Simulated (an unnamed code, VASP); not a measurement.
# Bi2S3 in VASP and in the unnamed code

```xyz
20
Lattice="11.3160 0.0000 0.0000 0.0000 3.9709 0.0000 0.0000 0.0000 11.1780" Properties=species:S:1:pos:R:3 pbc="T T T"
Bi    5.5197    0.9927    3.6327
Bi    0.1383    2.9782    9.2217
Bi   11.1777    0.9927    1.9563
Bi    5.7963    2.9782    7.5453
Bi    3.8212    2.9782    0.3582
Bi    1.8368    0.9927    5.9472
Bi    9.4792    2.9782    5.2308
Bi    7.4948    0.9927   10.8198
S     3.2119    0.9927    2.1553
S     2.4461    2.9782    7.7443
S     8.8699    0.9927    3.4337
S     8.1041    2.9782    9.0227
S     6.2193    2.9782    1.4447
S    10.7547    0.9927    7.0337
S     0.5613    2.9782    4.1443
S     5.0967    0.9927    9.7333
S     4.2723    2.9782    4.9644
S     1.3857    0.9927   10.5534
S     9.9303    2.9782    0.6246
S     7.0437    0.9927    6.2136
```

Alike in both runs: functional PBE; k mesh 3 × 7 × 3; occupations fermi-dirac, width 0.02 eV; no spin polarisation.

The unnamed code relaxed the structure, and its values are those at the end. VASP's run is a single point on that final structure, the one shown.

|  | VASP | unnamed code |
| --- | --- | --- |
| version | VASP 6.6.1 | unnamed code |
| potentials or method | VASP PAW PBE potentials, release 64 (Bi_d, S) | plane-wave PAW, scalar-relativistic |
| plane-wave cutoff (eV) | 520 | 420 |
| valence electrons in the cell | 192 | 192 |

|  | VASP | unnamed code | unnamed code less VASP |
| --- | --- | --- | --- |
| gap on the k mesh at the Fermi level (eV) | 1.34 | 1.33 | -0.004 |
| pressure (GPa) | 1.4 | 1.4 | +0.08 |
| rms of the force components (eV/Å) | 0.008 | 0.007 | -0.0009 |

With one functional, cell and mesh, what is left measures potentials, basis and numerics. The unnamed code's warnings: stress scf threshold loose.

Neither program's run includes spin-orbit coupling.

Time and hardware:

- unnamed code: 270 s of wall time on 2 threads of an Arm Neoverse N1, started by `dft run input.yaml --threads 2 --pin off --max-ram 5120MiB --backend cpu --events-out ev --progress --plain --runs-dir out`.

Each time is that of a single run on a shared host, so it is rough. The unnamed code's time covers its whole relaxation, of 5 steps. The unnamed code was a development build. These times show the scale of the cost.
